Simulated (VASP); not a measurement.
Wanted: the native input for a VASP 6.6.1 run.

```
Task                    : single point
Functional              : PBEsol
Potentials or basis     : VASP PAW PBE potentials, release 64 (Ra_sv, Te)
Cutoff                  : 520 eV
k mesh                  : 8 × 8 × 8
Occupations             : gaussian, width 0.05 eV
Spin                    : no spin polarisation
Dipole correction       : no
k mesh for the DOS      : 12 × 12 × 12
Occupations for the DOS : tetrahedron
Further INCAR settings  : ALGO = Normal; EDIFF = 1e-06; NBANDS = 15
```

Crystal: RaTe.

```
Ra Te
1.0
     0.00000    3.95761    3.95761
     3.95761    0.00000    3.95761
     3.95761    3.95761    0.00000
Ra Te
1 1
Direct
  0.00000 0.00000 0.00000
  0.25000 0.25000 0.25000
```

The input as run:

POSCAR

```
RaTe
1.0
    0.0000000000      3.9576095471      3.9576095471
    3.9576095471      0.0000000000      3.9576095471
    3.9576095471      3.9576095471      0.0000000000
Ra Te
1 1
Direct
    0.0000000000      0.0000000000      0.0000000000
    0.2500000000      0.2500000000      0.2500000000
```

INCAR.step1

```
PREC = Accurate
ENCUT = 520
EDIFF = 1E-6
ISMEAR = 0
SIGMA = 0.05
LREAL = F
LASPH = T
NELM = 100
ALGO = Normal
ISIF = 2
LWAVE = F
LCHARG = T
GGA = PS
NBANDS = 15
```

KPOINTS.step1

```
regular mesh
0
Gamma
  8 8 8
```

INCAR.step2

```
PREC = Accurate
ENCUT = 520
EDIFF = 1E-6
ISMEAR = -5
SIGMA = 0.05
LREAL = F
LASPH = T
NELM = 100
ALGO = Normal
ISIF = 2
LWAVE = F
LCHARG = F
GGA = PS
LORBIT = 10
NBANDS = 15
NEDOS = 1001
ICHARG = 11
```

KPOINTS.step2

```
regular mesh
0
Gamma
  12 12 12
```

Potentials or basis: VASP PAW PBE potentials, release 64 (Ra_sv, Te).

Command:

```bash
$ cat potpaw_PBE.64/Ra_sv/POTCAR potpaw_PBE.64/Te/POTCAR > POTCAR
$ cp INCAR.step1 INCAR
$ cp KPOINTS.step1 KPOINTS
$ mpirun -np 1 vasp_std > vasp.out
$ cp INCAR.step2 INCAR
$ cp KPOINTS.step2 KPOINTS
$ mpirun -np 1 vasp_std > vasp.out
```

Results of the run:

```json
{
  "Valence electrons inside the program's atomic spheres": "Ra 7.45; Te 3.47"
}
```

It took 2.6 min on 1 thread of Intel(R) Xeon(R) Platinum 8488C (Sapphire Rapids), with other jobs on the host, peak memory 0.36 GiB.
